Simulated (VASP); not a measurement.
Write the native input for VASP 6.6.1 that does the following.

* Task: single point
* Functional: PBE
* Potentials or basis: VASP PAW PBE potentials, release 64 (Si, La, O)
* Cutoff: 520 eV
* k mesh: 1 × 1 × 1
* Occupations: fermi-dirac, width 0.01 eV
* Spin: collinear spin
* Starting moments: [0.0, 0.0, 0.0, 0.0, 0.0, 0.0, 0.0, 0.03, 0.0, 0.01, 0.13, 0.04, 0.01, 0.0, 0.01, 0.16, 0.04, 0.14, 0.02, 0.02, 0.18, 0.02, 0.02, 0.01] μB
* Fixed moment: 1 μB
* Dipole correction: no
* Further INCAR settings: ALGO = Normal; EDIFF = 1e-06; NBANDS = 90

The structure of LaSi7O16 (a cell with a defect) lies in POSCAR:

```
LaSi7O16
1.0
    0.0000000000      5.0813926894      7.0944098913
    5.0813926894      0.0000000000      7.0944098913
    5.0813926894      5.0813926894      0.0000000000
Si La O
7 1 16
Direct
    0.2525370350      0.2554367212      0.4443418335
    0.7474051427      0.7468268845      0.9496616939
    0.0230048125      0.7029649955      0.1702970717
    0.5921388021      0.1365000982      0.6001765056
    0.4032867455      0.8709376253      0.3268672858
    0.9776337505      0.2963412876      0.8930721515
   -0.0016224368      0.0021920941      0.3239701431
    0.4993020388      0.5037067855      0.7530629834
    0.1642087106      0.2023524547      0.6927940716
    0.5275413585      0.7927969406      0.1051544121
    0.4342243181      0.2924094566      0.7613336802
    0.9372266117      0.8773786474      0.2899041545
    0.4738150849      0.2085512656      0.4210018581
    0.8439818043      0.7931779491      1.0541913832
    0.2085998735      0.8469766684      0.4245015693
    0.7754623998      0.3309558573      0.8846663667
    0.0602930935      0.1261248162      0.1042569615
    0.5535435971      0.7269959437      0.4931103834
    0.3018745452      0.1136557426      0.3060065813
    0.9199983292      0.5104024609      0.9101183487
    0.2322465389      0.6615987887      1.0030680616
    0.7887750026      0.1579591204      0.4791200323
    0.0736937974      0.4927033956      0.3483527560
    0.6946880151      0.8945133489      0.7223074533
```

These files were run (other wordings do the same):

INCAR

```
ALGO = Normal ; EDIFF = 1E-6
ENCUT = 520 ; GGA = PE
GGA_COMPAT = F ; ISIF = 2
ISMEAR = -1 ; ISPIN = 2
LASPH = T ; LCHARG = T
LELF = T ; LMAXMIX = 6
LORBIT = 11 ; LREAL = F
LVHAR = T ; LWAVE = F
MAGMOM = 0 0 0 0 0 0 0 0.03 0 0.01 0.13 0.04 0.01 0 0.01 0.16 0.04 0.14 0.02 0.02 0.18 0.02 0.02 0.01 ; NBANDS = 90
NELM = 200 ; NUPDOWN = 1.0
PREC = Accurate ; SIGMA = 0.01
```

KPOINTS

```
k-points
0
Gamma
  1 1 1
```

Potentials or basis: VASP PAW PBE potentials, release 64 (Si, La, O).

Command:

```bash
$ cat potpaw_PBE.64/Si/POTCAR potpaw_PBE.64/La/POTCAR potpaw_PBE.64/O/POTCAR > POTCAR
$ mpirun -np 1 vasp_gam > vasp.out
```

It gave:

```
Pressure                                              : 2.3 GPa
Largest force                                         : 0.238 eV/Å
Net moment                                            : 1.00 μB per cell
Site moments                                          : Si -0.00; La +0.03; O -0.00, +0.01, +0.13, +0.04, +0.16, +0.14, +0.02, +0.18 (each value once) μB
Valence electrons inside the program's atomic spheres : Si 1.62, 1.64 (each value once); La 8.73; O 5.23, 5.22, 5.10, 5.19, 5.11, 5.24, 5.09 (each value once)
```

Caveat: the k points lie up to 0.98 Å⁻¹ apart, too coarse for converged energies, forces and pressures; the total moment is fixed, so each spin has its own Fermi level and the state may be an excited one.

It took 4.4 min on 1 thread of Intel Xeon 8481C, with other jobs on the host, peak memory 0.79 GiB.
